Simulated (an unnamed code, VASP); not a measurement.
## Lu2NF3 in VASP and in the unnamed code

INCAR

```
ALGO     = Normal         # electronic algorithm
EDIFF    = 1E-6           # SCF threshold, eV
EDIFFG   = -0.04          # ionic threshold
ENCUT    = 600            # plane-wave cutoff, eV
GGA      = PE             # functional
IBRION   = 2              # ionic algorithm
ISIF     = 3              # what is computed and relaxed
ISMEAR   = 0              # smearing method
LASPH    = T              # aspherical terms in the spheres
LCHARG   = F              # write CHGCAR
LREAL    = F              # projectors in reciprocal space
LWAVE    = F              # write WAVECAR
NELM     = 60             # most SCF steps
NSW      = 90             # ionic steps
PREC     = Accurate       # precision mode
SIGMA    = 0.1            # smearing width, eV
```

File KPOINTS:

```
k-points
0
Gamma
  6 6 4
```

Contents of POSCAR:

```
Lu2NF3
1.0
    4.2450861200      0.0000000000      0.0000000000
   -2.1225430600      3.6763524200      0.0000000000
    0.0000000000      0.0000000000      6.7794917200
Lu N F
2 1 3
Direct
    0.3333333300      0.6666666700      0.2553434100
    0.6666666700      0.3333333300      0.7446565900
    0.0000000000      0.0000000000      0.0000000000
    0.3333333300      0.6666666700      0.6457243600
    0.6666666700      0.3333333300      0.3542756400
    0.0000000000      0.0000000000      0.5000000000
```

Input for the unnamed code:

```yaml
crystal:
  lattice:
    - [4.24508612, 0.0, 0.0]
    - [-2.12254306, 3.67635242, 0.0]
    - [0.0, 0.0, 6.77949172]
  atoms:
    - { symbol: Lu, position: [0.33333333, 0.66666667, 0.25534341] }
    - { symbol: Lu, position: [0.66666667, 0.33333333, 0.74465659] }
    - { symbol: "N", position: [0.0, 0.0, 0.0] }
    - { symbol: F, position: [0.33333333, 0.66666667, 0.64572436] }
    - { symbol: F, position: [0.66666667, 0.33333333, 0.35427564] }
    - { symbol: F, position: [0.0, 0.0, 0.5] }
basis:
  ecutwfc: 420
kpoints:
  mp_grid: { grid: [6, 6, 4] }
hamiltonian:
  xc: pbe
scf:
  occupations: { method: gaussian, width: 0.1 }
  lower_state_search: "off"
output:
  forces: true
  stress: true
  eigenvalues: true
relax:
  adjacent_minimum: "off"
  f_tol: 0.04
  max_steps: 70
  cell: { stress_tol: 0.4 }
```

Change from the starting cell: species swapped into the Li3PrBi2 type (P-3m1, No. 164).

Alike in both runs: task relaxation of cell and atoms; functional PBE; k mesh 6 × 6 × 4; occupations gaussian, width 0.1 eV; no spin polarisation.

|  | VASP | unnamed code |
| --- | --- | --- |
| version | VASP 6.6.1 | unnamed code |
| potentials or method | VASP PAW PBE potentials, release 64 (Lu, N, F), cutoff 600 eV | scalar-relativistic, plane waves, PAW |
| valence electrons in the cell | 76 | 76 |

```tsv
	VASP	unnamed code	unnamed code less VASP
gap on the k mesh at the Fermi level, each at its own relaxed structure (eV)	3.11	3.14	+0.030
relaxed volume (Å³/atom)	12.27	12.32	+0.052
relaxed cell length with the largest relative difference (Å)	6.366	6.452	+0.0861
```

Spin-orbit coupling is off throughout. Noted on VASP's run: the volume moved by over 15 %.

Cost of the runs:

|  | VASP | unnamed code |
| --- | --- | --- |
| wall time | not given | 117 s |
| run on | 1 core | 1 thread |
| processor | Intel Xeon 6975P-C (Granite Rapids) | Arm Neoverse V2 |
| launch command | `mpirun -np 1 vasp_std > vasp.out` | `dft run input.yaml --threads 1 --pin off --max-ram 2560MiB --backend cpu --events-out ev --progress --plain --runs-dir out` |

Each time is that of a single run on a host shared with other jobs, which can slow it. The unnamed code's time covers its whole relaxation, of 12 steps. The unnamed code was a development build. These times show the scale of the cost.
